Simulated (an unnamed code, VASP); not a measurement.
**TiSi2: VASP beside the unnamed code**

INCAR

```
SYSTEM = TiSi2
PREC = Accurate ; ENCUT = 520
EDIFF = 1E-6 ; ISMEAR = 0
SIGMA = 0.15 ; LREAL = .False.
LASPH = .True. ; NELM = 60
ALGO = Normal ; ISIF = 2
LWAVE = .False. ; LCHARG = .False.
GGA = PS ; NBANDS = 29
```

File KPOINTS:

```
regular mesh
0
Gamma
  14 14 12
  0 0 0
```

Contents of POSCAR:

```
TiSi2
1.0
    1.7880515899     -6.9707282306      0.0000000000
    1.7880515899      6.9707282306      0.0000000000
    0.0000000000      0.0000000000      3.6154462100
Ti Si
2 4
Direct
    0.8975108623      0.1024891377      0.7500000000
    0.1024891377      0.8975108623      0.2500000000
    0.5599809709      0.4400190291      0.7500000000
    0.4400190291      0.5599809709      0.2500000000
    0.2497198722      0.7502801278      0.7500000000
    0.7502801278      0.2497198722      0.2500000000
```

Input for the unnamed code:

```yaml
crystal:
  lattice:
    - [1.7880515899, -6.9707282306, 0.0]
    - [1.7880515899, 6.9707282306, 0.0]
    - [0.0, 0.0, 3.61544621]
  atoms:
    - { symbol: Ti, position: [0.8975108623, 0.1024891377, 0.75] }
    - { symbol: Ti, position: [0.1024891377, 0.8975108623, 0.25] }
    - { symbol: Si, position: [0.5599809709, 0.4400190291, 0.75] }
    - { symbol: Si, position: [0.4400190291, 0.5599809709, 0.25] }
    - { symbol: Si, position: [0.2497198722, 0.7502801278, 0.75] }
    - { symbol: Si, position: [0.7502801278, 0.2497198722, 0.25] }
basis:
  ecutwfc: 520.0
kpoints:
  mp_grid: { grid: [14, 14, 12] }
hamiltonian:
  xc: pbesol
  pseudopotentials: { kind: paw, paw: { folder: soft_1 } }
scf:
  occupations: { method: gaussian, width: 0.15 }
output:
  forces: true
  stress: true
  eigenvalues: true
  write_density: true
  write_potential: true
  elf: true
  volumetric_format: npy
```

Change from the starting cell: volume 15.021 Å^3 an atom, stretch along b over the lengths across it, relative to the relaxed cell 1.0271.

Alike in both runs: task single point; functional PBEsol; k mesh 14 × 14 × 12; occupations gaussian, width 0.15 eV; no spin polarisation.

|  | VASP | unnamed code |
| --- | --- | --- |
| version | VASP 6.6.1 | unnamed code |
| potentials or method | VASP PAW PBE potentials, release 64 (Ti_sv, Si) | scalar-relativistic, plane waves, PAW |
| plane-wave cutoff (eV) | 520 | 520 |
| valence electrons in the cell | 40 | 40 |

```csv
,VASP,unnamed code,unnamed code less VASP
gap on the k mesh at the Fermi level (eV),none,none,-
pressure (GPa),-9.1,-9.2,-0.14
"traceless stress, the component that is largest in VASP (GPa)",-1.90,-1.87,+0.038
rms of the force components (eV/Å),0.156,0.156,+0.0003
```

VASP's potentials were made for PBE, not for PBEsol, and the unnamed code warns of the same on its side. Atom by atom the forces differ by 0.001 eV/Å (rms over components). A gap of «none» marks a metal or a gap that the smearing closes. The functional is the same, so the differences come from potentials, cutoffs and numerics.

How long it took:

- unnamed code: 59 s of wall time on 4 threads of an Arm Neoverse N1, started by `dft run input.yaml --threads 4 --pin off --max-ram 8192MiB --backend cpu --events-out ev --progress --plain --runs-dir out`.

Each time is that of a single run on a host shared with other jobs, which can slow it. A run may also have computed things that aren't shown. The unnamed code was a development build. These times show the scale of the cost.
